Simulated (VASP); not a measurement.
# C in VASP: single point with PBEsol+D4

Aim: the single point of C with PBEsol+D4.

Program: VASP 6.6.1. These are calculated values, not measurements. Logs are shortened: lines on timing, memory, paths and dates and some standing lists are left out, and cuts for length are marked.

## (1) The cell of the first run

The cell holds a slab with vacuum, 8 atoms: a = 4.914 Å, b = 4.914 Å, c = 21.585 Å, α = 90.00°, β = 90.00°, γ = 120.00°.

## (2) Single point, PBEsol+D4

INCAR reads:

```
SYSTEM = C
  PREC = Accurate
  ENCUT = 520
  EDIFF = 1E-6
  ISMEAR = 0
  SIGMA = 0.04
  LREAL = .False.
  LASPH = .True.
  NELM = 120
  ALGO = Normal
  ISIF = 2
  LWAVE = .False.
  LCHARG = .False.
  LDIPOL = .True.
  IDIPOL = 3
  DIPOL = 0.5 0.5 0.703
  GGA = PS
  IVDW = 13
  NBANDS = 26
  GGA_COMPAT = .False.
  NELMDL = -8
```

KPOINTS reads:

```
Automatic mesh
0
Gamma
  9 9 1
  0 0 0
```

POSCAR reads:

```
C
1.0
    4.9137360773      0.0000000000      0.0000000000
   -2.4568680386      4.2554202705      0.0000000000
    0.0000000000      0.0000000000     21.5850862099
C
8
Direct
    0.8332708967     -0.0001225512      0.7026452214
    0.8332732187      0.5000624366      0.7026452214
    0.3333333333      0.0000000000      0.7023765396
    0.3334558846      0.5000601146      0.7026452214
   -0.0001225512      0.8332708967      0.7026452214
    0.0000000000      0.3333333333      0.7023765396
    0.5000624366      0.8332732187      0.7026452214
    0.5000601146      0.3334558846      0.7026452214
```

Potentials or basis: VASP PAW PBE potentials, release 64 (C).

Launch:

```bash
> cat potpaw_PBE.64/C/POTCAR > POTCAR
> mpirun -np 1 vasp_std > vasp.out
```

OUTCAR:

```text
SYSTEM = C
   PREC = Accurate
   ENCUT = 520
   EDIFF = 1E-6
   ISMEAR = 0
   LREAL = .False.
   LASPH = .True.
   NELM = 120
   ISIF = 2
   GGA = PS
   IVDW = 13
   NELMDL = -8

 ion  position               nearest neighbor table
   1  0.833  1.000  0.703-   7 1.42   5 1.42   6 1.42
   2  0.833  0.500  0.703-   5 1.42   8 1.42   6 1.42
   3  0.333  0.000  0.702-   5 1.42   7 1.42   8 1.42
   4  0.333  0.500  0.703-   8 1.42   7 1.42   6 1.42
   5  1.000  0.833  0.703-   2 1.42   1 1.42   3 1.42
   6  0.000  0.333  0.702-   1 1.42   2 1.42   4 1.42
   7  0.500  0.833  0.703-   1 1.42   4 1.42   3 1.42
   8  0.500  0.333  0.703-   4 1.42   2 1.42   3 1.42

  LATTYP: Found a hexagonal cell.
 ALAT       =     4.9137360773
 C/A-ratio  =     4.3928053665

  Lattice vectors:

 A1 = (   4.9137360773,   0.0000000000,   0.0000000000)
 A2 = (  -2.4568680386,   4.2554202705,   0.0000000000)
 A3 = (   0.0000000000,   0.0000000000,  21.5850862099)

Analysis of symmetry for initial positions (statically):
=====================================================================
 Subroutine PRICEL returns:
 Original cell was already a primitive cell.

 Routine SETGRP: Setting up the symmetry group for a
 hexagonal supercell.

 Subroutine GETGRP returns: Found 12 space group operations
 (whereof  2 operations were pure point group operations)
 out of a pool of 24 trial point group operations.

The static configuration has the point symmetry C_1h.
 The point group associated with its full space group is C_6v.

Analysis of symmetry for dynamics (positions and initial velocities):
=====================================================================
 Subroutine PRICEL returns:
 Original cell was already a primitive cell.

 Routine SETGRP: Setting up the symmetry group for a
 hexagonal supercell.

 Subroutine GETGRP returns: Found 12 space group operations
 (whereof  2 operations were pure point group operations)
 out of a pool of 24 trial point group operations.

The dynamic configuration has the point symmetry C_1h.
 The point group associated with its full space group is C_6v.

 Subroutine INISYM returns: Found 12 space group operations
 (whereof  2 operations are pure point group operations),
 and found     1 'primitive' translations

----------------------------------------------------------------------------------------

                                     Primitive cell

  volume of cell :     451.3444

  direct lattice vectors                    reciprocal lattice vectors
     4.913736077  0.000000000  0.000000000     0.203511134  0.117497208  0.000000000
    -2.456868039  4.255420271  0.000000000     0.000000000  0.234994416  0.000000000
     0.000000000  0.000000000 21.585086210     0.000000000  0.000000000  0.046328284

  length of vectors
     4.913736077  4.913736077 21.585086210     0.234994416  0.234994416  0.046328284

  position of ions in fractional coordinates (direct lattice)
     0.833270897  0.999877449  0.702645221
     0.833273219  0.500062437  0.702645221
     0.333333333  0.000000000  0.702376540
     0.333455885  0.500060115  0.702645221
     0.999877449  0.833270897  0.702645221
     1.000000000  0.333333333  0.702376540
     0.500062437  0.833273219  0.702645221
     0.500060115  0.333455885  0.702645221

  ion indices of the primitive-cell ions
   primitive index   ion index
                 1           1
                 2           2
                 3           3
                 4           4
                 5           5
                 6           6
                 7           7
                 8           8

----------------------------------------------------------------------------------------

 KPOINTS: Automatic mesh

Automatic generation of k-mesh.
 Grid dimensions read from file:
 generate k-points for:    9    9    1

 Generating k-lattice:

  Cartesian coordinates                     Fractional coordinates (reciprocal lattice)
     0.022612348  0.013055245  0.000000000     0.111111111  0.000000000  0.000000000
     0.000000000  0.026110491  0.000000000     0.000000000  0.111111111  0.000000000
     0.000000000  0.000000000  0.046328284     0.000000000  0.000000000  1.000000000

  Length of vectors
     0.026110491  0.026110491  0.046328284

  Shift w.r.t. Gamma in fractional coordinates (k-lattice)
     0.000000000  0.000000000  0.000000000

 Subroutine IBZKPT returns following result:
 ===========================================

 Found     12 irreducible k-points:

 Following reciprocal coordinates:
            Coordinates               Weight
  0.000000  0.000000  0.000000      1.000000
  0.111111  0.000000  0.000000      6.000000
  0.222222  0.000000  0.000000      6.000000
  0.333333  0.000000  0.000000      6.000000
  0.444444  0.000000  0.000000      6.000000
  0.111111  0.111111  0.000000      6.000000
  0.222222  0.111111  0.000000     12.000000
  0.333333  0.111111  0.000000     12.000000
  0.444444  0.111111  0.000000      6.000000
  0.222222  0.222222  0.000000      6.000000
  0.333333  0.222222  0.000000     12.000000
  0.333333  0.333333  0.000000      2.000000
   k-points           NKPTS =     12   k-points in BZ     NKDIM =     12   number of bands    NBANDS=     26
   number of dos      NEDOS =    301   number of ions     NIONS =      8
   total plane-waves  NPLWV = 259200
   dimension x,y,z NGX =    40 NGY =   40 NGZ =  162
   dimension x,y,z NGXF=    80 NGYF=   80 NGZF=  324
   ions per type =               8
   NGX,Y,Z   is equivalent  to a cutoff of  13.53, 13.53, 12.48 a.u.
   NGXF,Y,Z  is equivalent  to a cutoff of  27.07, 27.07, 24.95 a.u.
 SYSTEM =  C
   PREC   = accura    normal or accurate (medium, high low for compatibility)
   ISTART =      0    job   : 0-new  1-cont  2-samecut
   ICHARG =      2    charge: 1-file 2-atom 10-const
   ISPIN  =      1    spin polarized calculation?
   LNONCOLLINEAR =      F non collinear calculations
   LSORBIT =      F    spin-orbit coupling
   LASPH  =      T    aspherical Exc in radial PAW
   ENCUT  =  520.0 eV  38.22 Ry    6.18 a.u.   9.14  9.14 40.13*2*pi/ulx,y,z
   NELM   =    120;   NELMIN=  2; NELMDL= -8     # of ELM steps
   EDIFF  = 0.1E-05   stopping-criterion for ELM
   LREAL  =      F    real-space projection
   EDIFFG = 0.1E-04   stopping-criterion for IOM
   NSW    =      0    number of steps for IOM
   IBRION =     -1    ionic relax: 0-MD 1-quasi-New 2-CG
   NFREE  =      0    steps in history (QN), initial steepest desc. (CG)
   ISIF   =      2    stress and relaxation
   ISYM   =      2    0-nonsym 1-usesym 2-fastsym
   POTIM  = 0.5000    time-step for ionic-motion
   TEBEG  =    0.0;   TEEND  =   0.0 temperature during run
   PSTRESS=    0.0 pullay stress
   NELECT =      32.0000    total number of electrons
   NUPDOWN=      -1.0000    fix difference up-down
   EMIN   =  10.00;   EMAX   =-10.00  energy-range for DOS
   EFERMI =   0.00;   METHOD = LEGACY
   ISMEAR =     0;   SIGMA  =   0.04  broadening in eV -4-tet -1-fermi 0-gaus
   EFERMI_NEDOS =   21; number of points for ismear=-14 and -15
   IALGO  =     38    algorithm
   IMIX   =      4    mixing-type and parameters
     AMIX     =   0.40;   BMIX     =  1.00
     AMIX_MAG =   1.60;   BMIX_MAG =  1.00
  volume/ion in A,a.u.               =      56.42       380.73
  Fermi-wavevector in a.u.,A,eV,Ry     =   0.677572  1.280425  6.246487  0.459104
  Thomas-Fermi vector in A             =   1.755220
   LORBIT       =      0    0 simple, 1 ext, 2 COOP (PROOUT), +10 PAW based schemes
   GGA     = PS    functional components
   LHFCALC =     F    Hartree Fock is set to
   AEXX    =    0.0000 exact exchange contribution
   IVDW    =    13    specifies the selected vdW correction
   LEPSILON=     F    determine dielectric tensor
   LRPA    =     F    only Hartree local field effects (RPA)
 non-spin polarized calculation
 Gauss-broadening in eV      SIGMA  =   0.04
  energy-cutoff  :      520.00
  volume of cell :      451.34
 maximum number of plane-waves:     12196
 NGX is ok and might be reduce to    40

 dipolmoment           0.000000      0.000000     -0.000001 electrons x Angstroem

 number of electron      32.0000000 magnetization

 dipolmoment           0.000000      0.000000      0.000001 electrons x Angstroem

 Free energy of the ion-electron system (eV)
  ---------------------------------------------------
  ext. energy  EPLUGINS =         0.00000000
  ---------------------------------------------------
  free energy    TOTEN  =       -77.12694167 eV

  energy without entropy =      -77.12582722  energy(sigma->0) =      -77.12638445

 E-fermi :  -2.8968     XC(G=0):  -2.0175

 val. band max:       -2.8968266500   @ k =   0.3333   0.3333   0.0000
 cond. band min:      -2.8968036192   @ k =   0.3333   0.3333   0.0000
 fundamental gap:      0.0000230308
 Fermi energy:        -2.8968151346

 k-point     1 :       0.0000    0.0000    0.0000
  band No.  band energies     occupation
      1     -22.4702      2.00000
      2     -17.1474      2.00000
      3     -17.1474      2.00000
      4     -17.1357      2.00000
      5     -16.2109      2.00000
      6     -16.2038      2.00000
[... 18 lines left out ...]
     25       4.0919      0.00000
     26       4.5589      0.00000

 k-point     2 :       0.1111    0.0000    0.0000
  band No.  band energies     occupation
      1     -22.3967      2.00000
      2     -17.9376      2.00000
      3     -17.3899      2.00000
      4     -17.3846      2.00000
      5     -15.8419      2.00000
      6     -15.8397      2.00000
[... 18 lines left out ...]
     25       4.1926      0.00000
[... 260 lines left out ...]
     25       4.1485      0.00000
     26       4.2096      0.00000

 k-point    12 :       0.3333    0.3333    0.0000
  band No.  band energies     occupation
      1     -20.5151      2.00000
      2     -20.5055      2.00000
      3     -20.5055      2.00000
      4     -15.4639      2.00000
      5     -15.4639      2.00000
      6     -13.5812      2.00000
[... 18 lines left out ...]
     25       3.9837      0.00000
     26       3.9837      0.00000

------------------------ aborting loop because EDIFF is reached ----------------------------------------

 vacuum level on the upper side and lower side of the slab       (xc-potential included)        -0.089        -0.081

  DFT-D4 for vdW energy calculation

  Edisp (eV):   -0.39111

  FORCE on cell =-STRESS in cart. coord.  units (eV):
  Direction    XX          YY          ZZ          XY          YZ          ZX
  --------------------------------------------------------------------------------------
  -------------------------------------------------------------------------------------
  Total       0.49273     0.49273    -0.04454     0.00000     0.00000    -0.00000
  in kB       1.74910     1.74910    -0.15810     0.00000     0.00000    -0.00000
  external pressure =        1.11 kB  Pullay stress =        0.00 kB

 VOLUME and BASIS-vectors are now :
 -----------------------------------------------------------------------------
  energy-cutoff  :      520.00
  volume of cell :      451.34
      direct lattice vectors                 reciprocal lattice vectors
     4.913736077  0.000000000  0.000000000     0.203511134  0.117497208  0.000000000
    -2.456868039  4.255420271  0.000000000     0.000000000  0.234994416  0.000000000
     0.000000000  0.000000000 21.585086210     0.000000000  0.000000000  0.046328284

 POSITION                                       TOTAL-FORCE (eV/Angst)
 -----------------------------------------------------------------------------------
      1.63791      4.25490     15.16666         0.000000      0.043143     -0.025252
      2.86590      2.12798     15.16666         0.037363     -0.021571     -0.025252
      1.63791      0.00000     15.16086        -0.000000     -0.000000      0.075755
      0.40993      2.12797     15.16666        -0.037363     -0.021571     -0.025252
      2.86590      3.54592     15.16666         0.037363      0.021571     -0.025252
     -0.81896      1.41847     15.16086        -0.000000     -0.000000      0.075755
      0.40993      3.54593     15.16666        -0.037363      0.021571     -0.025252
      1.63791      1.41899     15.16666        -0.000000     -0.043143     -0.025252
 -----------------------------------------------------------------------------------
    total drift:                               -0.000042     -0.002112      0.000107

  FREE ENERGIE OF THE ION-ELECTRON SYSTEM (eV)
  ---------------------------------------------------
  free  energy   TOTEN  =       -77.5180555548 eV

  energy  without entropy=      -77.5169411064  energy(sigma->0) =      -77.51749833

 vacuum level on the upper side and lower side of the slab         1.302         1.307
```

It took 3.7 min on 1 thread of Intel Xeon (Emerald Rapids), shared host; peak memory 0.59 GiB.

What came out:

```yaml
Free_energy: -77.5181 eV
Largest_force: 0.076 eV/Å
Band_gap_on_the_k_mesh: zero (filled and empty bands touch)
Dispersion_energy_per_atom: -0.049 eV
```

Forces on the atoms (eV/Å):
```
C    0.000  0.043 -0.025
C    0.037 -0.022 -0.025
C    0.000  0.000  0.076
C   -0.037 -0.022 -0.025
C    0.037  0.022 -0.025
C    0.000  0.000  0.076
C   -0.037  0.022 -0.025
C    0.000 -0.043 -0.025
```

Caveat: the PAW data sets were made with another functional, which shifts forces and pressure a little.
